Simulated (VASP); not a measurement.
**CoPt2O2: single point with PBEsol**

The system is CoPt2O2, a slab with vacuum.

```
Pt O Co
1.0
     2.81018    0.00000    0.00000
    -1.40509    2.43369    0.00000
     0.00000    0.00000   20.89887
Pt O Co
2 2 1
Cartesian
  1.4051 0.8112 7.5000
  0.0000 1.6225 13.3989
  1.4051 0.8112 9.4862
  0.0000 1.6225 11.4127
  0.0000 0.0000 10.4494
```

- Program: VASP 6.6.1
- Task: single point
- Functional: PBEsol
- Potentials or basis: VASP PAW PBE potentials, release 64 (Pt, O, Co)
- Cutoff: 520 eV
- k mesh: 12 × 12 × 1
- Occupations: gaussian, width 0.1 eV
- Spin: no spin polarisation
- Dipole correction: no
- Further INCAR settings: ALGO = Normal; EDIFF = 1e-06; NBANDS = 28

* Largest force: 0.793 eV/Å
* Band gap on the k mesh: zero (an odd number of electrons rules out a gap without spin polarisation)

Forces on the atoms (eV/Å):
```
Pt   0.000  0.000 -0.793
Pt   0.000  0.000  0.793
O    0.000  0.000  0.255
O    0.000  0.000 -0.255
Co   0.000  0.000  0.000
```

Levels at points of the mesh, in eV from the Fermi level:
| k point | band 16 | band 17 | band 18 | band 19 | band 20 | band 21 | band 22 | band 23 | band 24 | band 25 |
| --- | --- | --- | --- | --- | --- | --- | --- | --- | --- | --- |
| (0.00, 0.00, 0.00) | -1.80 | -1.80 | -1.14 | -1.14 | -0.85 | -0.64 | -0.64 | -0.21 | 1.78 | 1.78 |
| (0.50, 0.00, 0.00) | -1.12 | -0.97 | -0.20 | 0.14 | 0.34 | 0.34 | 1.61 | 1.64 | 2.32 | 2.33 |

It took 4.3 min on 1 thread of Intel Xeon 8259CL (shared host), peak memory 0.33 GiB.

Caveat: there is no dipole correction, which matters where the two faces differ; the PAW data sets were made with another functional, which shifts forces and pressure a little; spin-orbit coupling is left out, which moves the levels of the heavy elements; an odd number of electrons without spin polarisation forces a metal; a magnetic or distorted state may lie lower; the run has no spin polarisation. Spin polarisation is off, so any magnetic state and its effect on volume and gap are missing.
